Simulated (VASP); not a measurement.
# AlN (P1) in VASP: a series of runs

The runs below take AlN through single point, with r2SCAN.

Everything below comes from runs of VASP 6.6.1. Logs are shortened: lines on timing, memory, paths and dates and some standing lists are left out, and cuts for length are marked.

### 1 The cell of the first run

The typed cell holds 12 atoms: a = 3.089 Å, b = 3.089 Å, c = 15.182 Å, α = 87.67°, β = 85.33°, γ = 60.00°.

### 2 Single point, r2SCAN (the part above a cut slid along it)

POSCAR reads:

```
AlN
1.0
    2.1839935596     -2.1839935596      0.0000000000
    2.1839935596      0.0000000000     -2.1839935596
    9.6095716622      7.8623768146      8.7359742384
Al N
6 6
Direct
    0.6416800000      0.6666666667      0.0624666667
   -0.3583200000      0.0000000000      0.8958000000
    0.2416800000      0.3333333333      0.2291333333
    0.4416800000      0.6666666667      0.5624666667
   -0.1583200000      0.0000000000      0.3958000000
    0.0416800000      0.3333333333      0.7291333333
    0.4916800000      0.6666666667      0.4374666667
    0.8916800000      1.0000000000      0.2708000000
    0.0916800000      0.3333333333      0.6041333333
    0.2916800000      0.6666666667      0.9374666667
   -0.3083200000      0.0000000000      0.7708000000
    0.2916800000      0.3333333333      0.1041333333
```

INCAR.step1 reads:

```
PREC     = Accurate       # precision mode
ENCUT    = 520            # plane-wave cutoff, eV
ISMEAR   = 0              # smearing method
SIGMA    = 0.05           # smearing width, eV
LREAL    = F              # projectors in reciprocal space
LASPH    = T              # aspherical terms in the spheres
NELM     = 100            # most SCF steps
NBANDS   = 36             # bands
GGA      = PE             # functional
ALGO     = Normal         # electronic algorithm
EDIFF    = 1E-4           # SCF threshold, eV
LWAVE    = T              # write WAVECAR
LCHARG   = F              # write CHGCAR
```

INCAR.step2 reads:

```
PREC     = Accurate       # precision mode
ENCUT    = 520            # plane-wave cutoff, eV
EDIFF    = 1E-7           # SCF threshold, eV
ISMEAR   = 0              # smearing method
SIGMA    = 0.05           # smearing width, eV
LREAL    = F              # projectors in reciprocal space
LASPH    = T              # aspherical terms in the spheres
NELM     = 100            # most SCF steps
ALGO     = Normal         # electronic algorithm
ISIF     = 2              # what is computed and relaxed
LWAVE    = F              # write WAVECAR
LCHARG   = F              # write CHGCAR
METAGGA  = R2SCAN         # meta-GGA
LMIXTAU  = T            
NBANDS   = 36             # bands
ISTART   = 1
```

KPOINTS reads:

```
Automatic mesh
0
Gamma
  8 8 2
```

Potentials or basis: VASP PAW PBE potentials, release 64 (Al, N).

Launch:

```
$ cat potpaw_PBE.64/Al/POTCAR potpaw_PBE.64/N/POTCAR > POTCAR
$ cp INCAR.step1 INCAR
$ mpirun -np 1 vasp_std > vasp.out
$ cp INCAR.step2 INCAR
$ mpirun -np 1 vasp_std > vasp.out
```

OUTCAR:

```text
PREC = Accurate
   ENCUT = 520
   EDIFF = 1E-7
   ISMEAR = 0
   LREAL = F
   LASPH = T
   NELM = 100
   ISIF = 2
   METAGGA = R2SCAN
   ISTART = 1

 ion  position               nearest neighbor table
   1  0.642  0.667  0.062-  12 1.89  12 1.89  12 1.89  10 2.26   2 2.69   3 3.09   3 3.09   3 3.09
                             2 3.33
   2  0.642  0.000  0.896-  11 1.89  10 1.89  10 1.89  10 1.89   1 2.69   6 3.09   6 3.09   6 3.09
                             1 3.33
   3  0.242  0.333  0.229-  12 1.89   8 1.89   8 1.89   8 1.89   1 3.09   1 3.09   1 3.09   5 3.09
                             5 3.09   5 3.09
   4  0.442  0.667  0.562-   9 1.89   9 1.89   9 1.89   7 1.89   6 3.09   6 3.09   6 3.09   5 3.09
                             5 3.09   5 3.09
   5  0.842  0.000  0.396-   8 1.89   7 1.89   7 1.89   7 1.89   4 3.09   3 3.09   4 3.09   3 3.09
                             4 3.09   3 3.09
   6  0.042  0.333  0.729-   9 1.89  11 1.89  11 1.89  11 1.89   4 3.09   4 3.09   4 3.09   2 3.09
                             2 3.09   2 3.09
   7  0.492  0.667  0.437-   4 1.89   5 1.89   5 1.89   5 1.89
   8  0.892  0.000  0.271-   5 1.89   3 1.89   3 1.89   3 1.89
   9  0.092  0.333  0.604-   4 1.89   4 1.89   4 1.89   6 1.89
  10  0.292  0.667  0.937-   2 1.89   2 1.89   2 1.89   1 2.26
  11  0.692  0.000  0.771-   2 1.89   6 1.89   6 1.89   6 1.89
  12  0.292  0.333  0.104-   1 1.89   1 1.89   1 1.89   3 1.89

  LATTYP: Found a base centered monoclinic cell.
 ALAT       =     3.0886333121
 B/A-ratio  =     1.7320508076
 C/A-ratio  =     4.9152822910
 COS(beta)  =    -0.0813788459

  Lattice vectors:

 A1 = (   0.0000000000,   2.1839935596,  -2.1839935596)
 A2 = (  -2.1839935596,   0.0000000000,   2.1839935596)
 A3 = (   9.6095716622,   7.8623768146,   8.7359742384)

Analysis of symmetry for initial positions (statically):
=====================================================================
 Subroutine PRICEL returns:
 Original cell was already a primitive cell.

 Routine SETGRP: Setting up the symmetry group for a
 base centered monoclinic supercell.

 Subroutine GETGRP returns: Found  1 space group operations
 (whereof  1 operations were pure point group operations)
 out of a pool of  4 trial point group operations.

The static configuration has the point symmetry C_1 .

Analysis of symmetry for dynamics (positions and initial velocities):
=====================================================================
 Subroutine PRICEL returns:
 Original cell was already a primitive cell.

 Routine SETGRP: Setting up the symmetry group for a
 base centered monoclinic supercell.

 Subroutine GETGRP returns: Found  1 space group operations
 (whereof  1 operations were pure point group operations)
 out of a pool of  4 trial point group operations.

The dynamic configuration has the point symmetry C_1 .

 Subroutine INISYM returns: Found  1 space group operations
 (whereof  1 operations are pure point group operations),
 and found     1 'primitive' translations

----------------------------------------------------------------------------------------

                                     Primitive cell

  volume of cell :     125.0073

  direct lattice vectors                    reciprocal lattice vectors
     2.183993560 -2.183993560  0.000000000     0.137363042 -0.320513766  0.137363042
     2.183993560  0.000000000 -2.183993560     0.152625603  0.152625603 -0.305251205
     9.609571662  7.862376815  8.735974238     0.038156401  0.038156401  0.038156401

  length of vectors
     3.088633312  3.088633312 15.181504622     0.374788320  0.373854848  0.066088825

  position of ions in fractional coordinates (direct lattice)
     0.641680000  0.666666667  0.062466667
     0.641680000  1.000000000  0.895800000
     0.241680000  0.333333333  0.229133333
     0.441680000  0.666666667  0.562466667
     0.841680000  1.000000000  0.395800000
     0.041680000  0.333333333  0.729133333
     0.491680000  0.666666667  0.437466667
     0.891680000  1.000000000  0.270800000
     0.091680000  0.333333333  0.604133333
     0.291680000  0.666666667  0.937466667
     0.691680000  1.000000000  0.770800000
     0.291680000  0.333333333  0.104133333

  ion indices of the primitive-cell ions
   primitive index   ion index
                 1           1
                 2           2
                 3           3
                 4           4
                 5           5
                 6           6
                 7           7
                 8           8
                 9           9
                10          10
                11          11
                12          12

----------------------------------------------------------------------------------------

 KPOINTS: Automatic mesh

Automatic generation of k-mesh.
 Grid dimensions read from file:
 generate k-points for:    8    8    2

 Generating k-lattice:

  Cartesian coordinates                     Fractional coordinates (reciprocal lattice)
     0.017170380 -0.040064221  0.017170380     0.125000000  0.000000000 -0.000000000
     0.019078200  0.019078200 -0.038156401     0.000000000  0.125000000 -0.000000000
     0.019078200  0.019078200  0.019078200     0.000000000  0.000000000  0.500000000

  Length of vectors
     0.046848540  0.046731856  0.033044412

  Shift w.r.t. Gamma in fractional coordinates (k-lattice)
     0.000000000  0.000000000  0.000000000

 Subroutine IBZKPT returns following result:
 ===========================================

 Found     68 irreducible k-points:

 Following reciprocal coordinates:
            Coordinates               Weight
  0.000000  0.000000  0.000000      1.000000
  0.125000  0.000000 -0.000000      2.000000
 -0.125000 -0.125000  0.000000      2.000000
  0.250000  0.000000 -0.000000      2.000000
 -0.250000 -0.250000  0.000000      2.000000
  0.375000  0.000000 -0.000000      2.000000
[... 16 lines left out ...]
  0.500000  0.250000 -0.000000      2.000000
 -0.375000  0.250000  0.000000      2.000000
 [... further k-points ...]
   k-points           NKPTS =     68   k-points in BZ     NKDIM =     68   number of bands    NBANDS=     36
   number of dos      NEDOS =    301   number of ions     NIONS =     12
   total plane-waves  NPLWV =  69120
   dimension x,y,z NGX =    24 NGY =   24 NGZ =  120
   dimension x,y,z NGXF=    48 NGYF=   48 NGZF=  240
   ions per type =               6   6
   NGX,Y,Z   is equivalent  to a cutoff of  12.92, 12.92, 13.14 a.u.
   NGXF,Y,Z  is equivalent  to a cutoff of  25.84, 25.84, 26.28 a.u.
 SYSTEM =  unknown system
   PREC   = accura    normal or accurate (medium, high low for compatibility)
   ISTART =      1    job   : 0-new  1-cont  2-samecut
   ICHARG =      0    charge: 1-file 2-atom 10-const
   ISPIN  =      1    spin polarized calculation?
   LNONCOLLINEAR =      F non collinear calculations
   LSORBIT =      F    spin-orbit coupling
   LASPH  =      T    aspherical Exc in radial PAW
   ENCUT  =  520.0 eV  38.22 Ry    6.18 a.u.   5.74  5.74 28.23*2*pi/ulx,y,z
   NELM   =    100;   NELMIN=  2; NELMDL=  0     # of ELM steps
   EDIFF  = 0.1E-06   stopping-criterion for ELM
   LREAL  =      F    real-space projection
   EDIFFG = 0.1E-05   stopping-criterion for IOM
   NSW    =      0    number of steps for IOM
   IBRION =     -1    ionic relax: 0-MD 1-quasi-New 2-CG
   NFREE  =      0    steps in history (QN), initial steepest desc. (CG)
   ISIF   =      2    stress and relaxation
   ISYM   =      2    0-nonsym 1-usesym 2-fastsym
   POTIM  = 0.5000    time-step for ionic-motion
   TEBEG  =    0.0;   TEEND  =   0.0 temperature during run
   PSTRESS=    0.0 pullay stress
   NELECT =      48.0000    total number of electrons
   NUPDOWN=      -1.0000    fix difference up-down
   EMIN   =  10.00;   EMAX   =-10.00  energy-range for DOS
   EFERMI =   0.00;   METHOD = LEGACY
   ISMEAR =     0;   SIGMA  =   0.05  broadening in eV -4-tet -1-fermi 0-gaus
   EFERMI_NEDOS =   21; number of points for ismear=-14 and -15
   IALGO  =     38    algorithm
   IMIX   =      4    mixing-type and parameters
     AMIX     =   0.40;   BMIX     =  1.00
     AMIX_MAG =   1.60;   BMIX_MAG =  1.00
  volume/ion in A,a.u.               =      10.42        70.30
  Fermi-wavevector in a.u.,A,eV,Ry     =   1.189899  2.248583 19.263943  1.415860
  Thomas-Fermi vector in A             =   2.325996
   LORBIT       =      0    0 simple, 1 ext, 2 COOP (PROOUT), +10 PAW based schemes
   METAGGA = R2SCAN    functional components
   LHFCALC =     F    Hartree Fock is set to
   AEXX    =    0.0000 exact exchange contribution
   IVDW    =     0    specifies the selected vdW correction
   LEPSILON=     F    determine dielectric tensor
   LRPA    =     F    only Hartree local field effects (RPA)
 non-spin polarized calculation
 Gauss-broadening in eV      SIGMA  =   0.05
  energy-cutoff  :      520.00
  volume of cell :      125.01
 maximum number of plane-waves:      3390
   NGX = 11   NGY = 11   NGZ = 57

 number of electron      48.0000002 magnetization

 Free energy of the ion-electron system (eV)
  ---------------------------------------------------
  ext. energy  EPLUGINS =         0.00000000
  ---------------------------------------------------
  free energy    TOTEN  =      -113.79828044 eV

  energy without entropy =     -113.79828044  energy(sigma->0) =     -113.79828044

 E-fermi :   6.3839     XC(G=0): -11.4429

 val. band max:        6.1063553471   @ k =   0.0000   0.0000   0.0000
 cond. band min:       9.6840085072   @ k =   0.5000   0.0000  -0.0000
 fundamental gap:      3.5776531600
 Fermi energy:         6.3839059161

 k-point     1 :       0.0000    0.0000    0.0000
  band No.  band energies     occupation
      1     -10.0255      2.00000
      2      -9.6318      2.00000
      3      -9.5648      2.00000
      4      -8.6520      2.00000
      5      -8.5742      2.00000
      6      -7.9451      2.00000
[... 28 lines left out ...]
     35      17.7877      0.00000
     36      17.8725      0.00000

 k-point     2 :       0.1250    0.0000   -0.0000
  band No.  band energies     occupation
      1      -9.8224      2.00000
      2      -9.4562      2.00000
      3      -9.3548      2.00000
      4      -8.5224      2.00000
      5      -8.3934      2.00000
      6      -7.8237      2.00000
[... 28 lines left out ...]
     35      17.6727      0.00000
     36      18.1503      0.00000
[... 817 lines left out ...]
     35      16.9954      0.00000
     36      17.6735      0.00000

 k-point    24 :      -0.3750    0.2500    0.0000
  band No.  band energies     occupation
      1      -7.8645      2.00000
      2      -7.6373      2.00000
      3      -7.5537      2.00000
      4      -7.4568      2.00000
      5      -7.3670      2.00000
      6      -7.0860      2.00000
[... 28 lines left out ...]
     35      16.9572      0.00000
     36      17.1355      0.00000

 [... further k-points ...]

------------------------ aborting loop because EDIFF is reached ----------------------------------------

  FORCE on cell =-STRESS in cart. coord.  units (eV):
  Direction    XX          YY          ZZ          XY          YZ          ZX
  --------------------------------------------------------------------------------------
  -------------------------------------------------------------------------------------
  Total       -4.5152815     -1.7468300      3.2268720      1.7168001      2.5358417     -0.0848707
  in kB      -57.8708823    -22.3885473     41.3577604     22.0036635     32.5010514     -1.0877596
  external PRESSURE =     -12.9672230 kB  Pullay stress =       0.0000000 kB

 VOLUME and BASIS-vectors are now :
 -----------------------------------------------------------------------------
  energy-cutoff  :      520.00
  volume of cell :      125.01
      direct lattice vectors                 reciprocal lattice vectors
     2.183993560 -2.183993560  0.000000000     0.137363042 -0.320513766  0.137363042
     2.183993560  0.000000000 -2.183993560     0.152625603  0.152625603 -0.305251205
     9.609571662  7.862376815  8.735974238     0.038156401  0.038156401  0.038156401

 POSITION                                       TOTAL-FORCE (eV/Angst)
 -----------------------------------------------------------------------------------
      3.45770     -0.91029     -0.91029        -0.861746      0.314268      0.044715
     10.00968      5.64169      7.82569        -0.239426     -0.328152     -0.772599
      3.45770      1.27371      1.27371         0.040856      0.066926      0.155124
      7.82569      3.45770      3.45770         0.033225      0.033716      0.033474
      5.64169      1.27371      3.45770         0.031430      0.034600      0.033845
      7.82569      5.64169      5.64169         0.030547      0.037622      0.041554
      6.73369      2.36570      2.36570        -0.032467     -0.031772     -0.030193
      4.54970      0.18171      2.36570        -0.037752     -0.020458     -0.026937
      6.73369      4.54970      4.54970        -0.029496     -0.034132     -0.032996
     11.10168      6.73369      6.73369         1.168498     -0.083918     -0.234844
      8.91768      4.54970      6.73369        -0.023244     -0.084946     -0.035654
      2.36570      0.18171      0.18171        -0.080425      0.096246      0.824511
 -----------------------------------------------------------------------------------
    total drift:                                0.035110      0.034303      0.032679

  FREE ENERGIE OF THE ION-ELECTRON SYSTEM (eV)
  ---------------------------------------------------
  free  energy   TOTEN  =      -113.7982804369 eV

  energy  without entropy=     -113.7982804369  energy(sigma->0) =     -113.79828044
```

It took 14 min on 1 thread of Intel Xeon Platinum 8488C (Sapphire Rapids), shared host; peak memory 0.39 GiB.

What came out:

```
Free energy            : -113.7983 eV
Pressure               : -1.3 GPa
Largest force          : 1.195 eV/Å
Band gap on the k mesh : 3.58 eV (least direct gap 3.79 eV)
```

Forces in eV/Å, atoms in the order of the input:
```
Al  -0.862  0.314  0.045
Al  -0.239 -0.328 -0.773
Al   0.041  0.067  0.155
Al   0.033  0.034  0.033
Al   0.031  0.035  0.034
Al   0.031  0.038  0.042
N   -0.032 -0.032 -0.030
N   -0.038 -0.020 -0.027
N   -0.029 -0.034 -0.033
N    1.168 -0.084 -0.235
N   -0.023 -0.085 -0.036
N   -0.080  0.096  0.825
```

Caveat: the cell differs from its parent crystal (the part above a cut slid along it); the stress differs along the axes, from -6 to 4 GPa; the PAW data sets were made with another functional, which shifts forces and pressure a little. A k mesh can miss the band edges.

### 3 Single point, r2SCAN (the part above a cut slid along it)

POSCAR reads:

```
AlN
1.0
    2.1839935596     -2.1839935596      0.0000000000
    2.1839935596      0.0000000000     -2.1839935596
    8.9543735944      8.5175748824      8.7359742384
Al N
6 6
Direct
    0.6604200000      0.6666666667      0.0624666667
   -0.0895800000      0.0000000000      0.8958000000
    0.3104200000      0.3333333333      0.2291333333
    0.6104200000      0.6666666667      0.5624666667
   -0.0395800000      0.0000000000      0.3958000000
    0.2604200000      0.3333333333      0.7291333333
    0.6229200000      0.6666666667      0.4374666667
    0.9729200000      1.0000000000      0.2708000000
    0.2729200000      0.3333333333      0.6041333333
    0.5729200000      0.6666666667      0.9374666667
   -0.0770800000      0.0000000000      0.7708000000
    0.3229200000      0.3333333333      0.1041333333
```

INCAR.step1 reads:

```
PREC = Accurate
ENCUT = 520
ISMEAR = 0
SIGMA = 0.05
LREAL = False
LASPH = True
NELM = 60
NBANDS = 36
GGA = PE
ALGO = Normal
EDIFF = 1E-4
LWAVE = True
LCHARG = False
```

INCAR.step2 reads:

```
PREC = Accurate
ENCUT = 520
EDIFF = 1E-6
ISMEAR = 0
SIGMA = 0.05
LREAL = False
LASPH = True
NELM = 60
ALGO = Normal
ISIF = 2
LWAVE = False
LCHARG = False
METAGGA = R2SCAN
LMIXTAU = True
NBANDS = 36
ISTART = 1
```

KPOINTS is that of step 2.

Potentials or basis: VASP PAW PBE potentials, release 64 (Al, N).

Launch:

```
$ cat potpaw_PBE.64/Al/POTCAR potpaw_PBE.64/N/POTCAR > POTCAR
$ cp INCAR.step1 INCAR
$ mpirun -np 1 vasp_std > vasp.out
$ cp INCAR.step2 INCAR
$ mpirun -np 1 vasp_std > vasp.out
```

Run time: 8.8 min. Hardware: 1 thread of Intel Xeon Platinum 8488C (Sapphire Rapids), shared host; peak memory 0.39 GiB.

It converged, with:

| Quantity | Value |
| --- | --- |
| Free energy | -114.9683 eV |
| Pressure | -0.3 GPa |
| Largest force | 0.641 eV/Å |
| Band gap on the k mesh | 3.77 eV (least direct gap 4.23 eV) |

Forces on the atoms (eV/Å):
```
Al  -0.511  0.334 -0.049
Al   0.018 -0.086 -0.089
Al  -0.003  0.020  0.017
Al   0.006  0.007  0.007
Al   0.005  0.008  0.007
Al   0.004  0.009  0.007
N   -0.006 -0.005 -0.005
N   -0.012  0.002 -0.005
N   -0.004 -0.007 -0.006
N    0.555 -0.318  0.046
N    0.014 -0.029 -0.006
N   -0.067  0.065  0.076
```

Stress tensor (GPa, compression positive):
```
-1.76  0.08 -1.24
 0.08  0.69  1.41
-1.24  1.41  0.22
```

Levels at points of the mesh, in eV from the valence-band top:
```tsv
k point	band 20	band 21	band 22	band 23	band 24	band 25	band 26	band 27	band 28	band 29
(0.00, 0.00, 0.00)	-0.24	-0.23	-0.15	-0.12	0.00	4.75	6.17	6.22	7.65	7.69
(0.50, 0.00, 0.00)	-1.54	-0.99	-0.99	-0.63	-0.46	3.78	5.17	5.19	7.75	7.84
(0.50, 0.50, 0.00)	-1.60	-1.01	-0.98	-0.69	-0.59	3.85	5.20	5.25	7.72	7.81
(0.00, 0.50, 0.00)	-1.58	-1.02	-0.98	-0.68	-0.48	3.81	5.20	5.22	7.73	7.82
(0.00, 0.00, 0.50)	-0.33	-0.21	-0.16	-0.15	-0.08	5.20	5.26	7.05	7.10	7.96
(0.50, 0.00, 0.50)	-1.33	-0.93	-0.82	-0.71	-0.62	4.16	4.22	6.43	6.46	8.36
(0.50, 0.50, 0.50)	-1.33	-1.09	-0.93	-0.72	-0.70	4.23	4.29	6.42	6.47	8.24
(0.00, 0.50, 0.50)	-1.32	-0.97	-0.93	-0.71	-0.62	4.22	4.23	6.44	6.47	8.22
```

Caveat: the cell differs from its parent crystal (the part above a cut slid along it); the PAW data sets were made with another functional, which shifts forces and pressure a little.
